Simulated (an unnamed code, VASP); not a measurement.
## Sn in VASP and in the unnamed code

File POSCAR:

```
Sn
1.0
   -1.9858500898      1.9858500898      1.9858500898
    1.9858500898     -1.9858500898      1.9858500898
    1.9858500898      1.9858500898     -1.9858500898
Sn
1
Direct
    0.0000000000      0.0000000000      0.0000000000
```

The input INCAR.step1:

```
SYSTEM = Sn
ALGO = Normal
EDIFF = 1E-5
ENCUT = 550
GGA = PE
GGA_COMPAT = .FALSE.
ISMEAR = 0
LASPH = .TRUE.
LCHARG = .FALSE.
LREAL = .FALSE.
LWAVE = .TRUE.
NBANDS = 13
NELM = 120
PREC = Accurate
SIGMA = 0.15
```

Contents of INCAR.step2:

```
SYSTEM = Sn
ALGO = Normal
EDIFF = 1E-6
ENCUT = 550
GGA_COMPAT = .FALSE.
ISIF = 2
ISMEAR = 0
ISTART = 1
LASPH = .TRUE.
LCHARG = .TRUE.
LELF = .TRUE.
LMIXTAU = .TRUE.
LREAL = .FALSE.
LVHAR = .TRUE.
LWAVE = .FALSE.
METAGGA = R2SCAN
NBANDS = 13
NELM = 120
PREC = Accurate
SIGMA = 0.15
```

File KPOINTS:

```
k-points
0
G
  22 22 22
  0 0 0
```

Input for the unnamed code:

```yaml
crystal:
  lattice:
    - [-1.9858500898, 1.9858500898, 1.9858500898]
    - [1.9858500898, -1.9858500898, 1.9858500898]
    - [1.9858500898, 1.9858500898, -1.9858500898]
  atoms:
    - { symbol: Sn, position: [0.0, 0.0, 0.0] }
basis:
  ecutwfc: 500
kpoints:
  mp_grid: { grid: [22, 22, 22] }
hamiltonian:
  xc: r2scan
scf:
  occupations: { method: gaussian, width: 0.15 }
output:
  forces: true
  stress: true
  eigenvalues: true
```

Change from the starting cell: strain +0.050 along x and y, +0.050 along z, atoms carried along.

Alike in both runs: task single point; functional r2SCAN; k mesh 22 × 22 × 22; occupations gaussian, width 0.15 eV; no spin polarisation.

|  | VASP | unnamed code |
| --- | --- | --- |
| version | VASP 6.6.1 | unnamed code |
| potentials or method | VASP PAW PBE potentials, release 64 (Sn_d) | scalar-relativistic, plane waves, PAW |
| plane-wave cutoff (eV) | 550 | 500 |
| valence electrons in the cell | 14 | 14 |

```csv
,VASP,unnamed code,unnamed code less VASP
gap on the k mesh at the Fermi level (eV),none,none,-
pressure (GPa),-5.5,-5.4,+0.04
```

VASP's potentials were made for PBE, not for r2SCAN. A gap of «none» marks a metal or a gap that the smearing closes.

Cost of the runs:

- unnamed code: 5.5 s of wall time on 2 threads of an Intel Xeon Platinum 8375C (Ice Lake), started by `dft run input.yaml --threads 2 --pin off --max-ram 5120MiB --backend cpu --events-out ev --progress --plain --runs-dir out`.

Each run was timed once on a shared host, so it is rough. A run may also have computed things that aren't shown. The unnamed code was a development build.
